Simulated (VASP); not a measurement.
Here is a VASP 6.6.1 calculation.

Contents of INCAR:

```
PREC = Accurate
ENCUT = 500
EDIFF = 1E-7
ISMEAR = 0
SIGMA = 0.2
LREAL = F
LASPH = T
NELM = 120
ALGO = Normal
ISIF = 3
LWAVE = F
LCHARG = F
GGA = PE
IBRION = 2
NSW = 36
EDIFFG = -0.08
GGA_COMPAT = F
NELMIN = 4
```

File KPOINTS:

```
regular mesh
0
Gamma
  3 3 3
```

POSCAR

```
Cd2Se3
1.0
    5.1057254900      0.0000000000      0.0000000000
    0.0000000000      5.1057254900      0.0000000000
    0.0000000000      0.0000000000      5.1057254900
Cd Se
2 3
Direct
    0.0000000000      0.0000000000      0.0000000000
    0.5000000000      0.5000000000      0.5000000000
    0.5000000000      0.0000000000      0.0000000000
    0.0000000000      0.5000000000      0.0000000000
    0.0000000000      0.0000000000      0.5000000000
```

Potentials or basis: VASP PAW PBE potentials, release 64 (Cd, Se).

Run with:

```bash
$ cat potpaw_PBE.64/Cd/POTCAR potpaw_PBE.64/Se/POTCAR > POTCAR
$ mpirun -np 1 vasp_std > vasp.out
```

(1) Predict the relaxed cell.

(2) Predict the space group after relaxing (to 0.1 Å).

(3) Predict the relaxed volume.

(4) Predict the band gap on the k mesh.

## Answers

(1) a = 5.266 Å, b = 5.266 Å, c = 5.266 Å, α = 90.00°, β = 90.00°, γ = 90.00°.

(2) Pm-3m (No. 221).

(3) 29.21 Å³/atom.

(4) zero (bands 21 and 22 overlap by 0.53 eV).

Caveat: the k points lie up to 0.40 Å⁻¹ apart in the final cell, too coarse for converged energies and pressures of a metal; semilocal functionals underestimate gaps, and a narrow one can read as zero.

Cost: the PBE cell relaxation behind this (5 atoms in its input) took 36 s of wall time on one MPI rank of Intel Xeon 8481C. The host was shared with other jobs.
